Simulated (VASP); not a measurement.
Input of a VASP 6.6.1 run:

INCAR

```
  ALGO = Normal
  EDIFF = 1E-6
  ENCUT = 600
  GGA_COMPAT = F
  ISIF = 2
  ISMEAR = 0
  LASPH = T
  LCHARG = T
  LELF = T
  LREAL = F
  LVHAR = T
  LWAVE = F
  NBANDS = 21
  NELM = 120
  PREC = Accurate
  SIGMA = 0.05
```

KPOINTS

```
k-points
0
Gamma
  9 9 6
```

POSCAR

```
AlGaN2
1.0
    3.1452826441      0.0000000000      0.0000000000
   -1.5726413220      2.7238946719      0.0000000000
    0.0000000000      0.0000000000      4.9439869181
Al Ga N
1 1 2
Direct
    0.0000000000      0.0000000000      0.9992637700
    0.6666666667      0.3333333333      0.4971742100
    0.6666666667      0.3333333333      0.1118036400
    0.0000000000      0.0000000000      0.6281583900
```

Potentials or basis: VASP PAW LDA potentials, release 64 (Al, Ga_d, N).

The run is started by

```sh
$ cat potpaw_LDA.64/Al/POTCAR potpaw_LDA.64/Ga_d/POTCAR potpaw_LDA.64/N/POTCAR > POTCAR
$ mpirun -np 1 vasp_std > vasp.out
```

Problem. What does it give for the band gap on the k mesh?

Solution. 3.20 eV.

Problem. Estimate the largest force.

Solution. 0.619 eV/Å.

Problem. Predict the pressure.

Solution. 2.1 GPa.

Stress tensor (GPa, compression positive):
```
-2.43  0.00  0.00
 0.00 -2.43  0.00
 0.00  0.00 11.10
```

Caveat: the cell differs from its parent crystal (strain -0.0300 x Voigt [0, 0, 1, 0, 0, 0]); the stress differs along the axes, from -2 to 11 GPa.

Time and hardware: the LDA single point behind this (4 atoms in its input) took 52 s of wall time on one MPI rank of Intel Xeon 8481C. The host was shared with other jobs.
